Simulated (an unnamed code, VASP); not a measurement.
## Two plane-wave programs on Hf6Al2O15

```
Al Hf O
1.0
     7.36080    6.83777    0.00000
    -3.64569    3.38417    0.00000
     0.00000    0.00000    5.17225
Al Hf O
2 6 15
Direct
  0.99152 0.57985 0.46663
  0.25848 0.92015 0.46663
  0.48870 0.49105 0.51888
  0.76130 0.00895 0.51888
  0.99465 0.95280 0.97369
  0.51376 0.99451 0.99813
  0.25535 0.54720 0.97369
  0.73624 0.50549 0.99813
  0.62500 0.25000 0.70062
  0.37481 0.79561 0.70907
  0.87519 0.70439 0.70907
  0.12500 0.75000 0.70472
  0.62500 0.75000 0.78058
  0.41361 0.33088 0.89949
  0.83639 0.16912 0.89949
  0.12500 0.75000 0.24121
  0.62500 0.75000 0.28428
  0.31526 0.26790 0.41205
  0.93474 0.23210 0.41205
  0.12500 0.25000 0.93781
  0.62500 0.25000 0.23703
  0.37559 0.78030 0.23033
  0.87441 0.71970 0.23033
```

Alike in both runs: functional r2SCAN; k mesh 2 × 4 × 4; occupations gaussian, width 0.1 eV; no spin polarisation.

The unnamed code relaxed the structure, and its values are those at the end. VASP's run is a single point on that final structure, the one shown.

```csv
,VASP,unnamed code
version,VASP 6.6.1,unnamed code
potentials or method,"VASP PAW PBE potentials, release 64 (Al, Hf_pv, O)","scalar-relativistic, plane waves, PAW"
plane-wave cutoff (eV),520,500
valence electrons in the cell,156,252
```

|  | VASP | unnamed code | unnamed code less VASP |
| --- | --- | --- | --- |
| gap on the k mesh at the Fermi level (eV) | 4.59 | 4.63 | +0.033 |
| least direct gap on the mesh (eV) | 4.59 | 4.63 | +0.033 |
| pressure (GPa) | -2.7 | 0.0 | +2.75 |
| rms of the force components (eV/Å) | 0.059 | 0.004 | -0.0554 |

VASP's potentials were made for PBE, not for r2SCAN. The functional is the same, so the differences come from potentials, cutoffs and numerics. VASP's potentials hold 156 valence electrons a cell and the unnamed code's 252, so a difference there can come from the potentials and not from the codes.

Neither program's run includes spin-orbit coupling.

How long it took:

|  | unnamed code | VASP |
| --- | --- | --- |
| wall time | 6.8 min | not given |
| run on | 8 threads | 4 cores (one MPI rank each) |
| processor | Intel Xeon Platinum 8259CL (Skylake/Cascade Lake) | Intel Xeon Platinum 8488C (Sapphire Rapids) |
| launch command | `dft run input.yaml --threads 8 --pin off --max-ram 24576MiB --backend cpu --events-out ev --progress --plain --runs-dir out` | `mpirun -np 4 vasp_std > vasp.out` |

Each time is that of a single run on a shared host, so it is rough. The unnamed code's time covers its whole relaxation, of 17 steps. The unnamed code was a development build. These times show the scale of the cost.
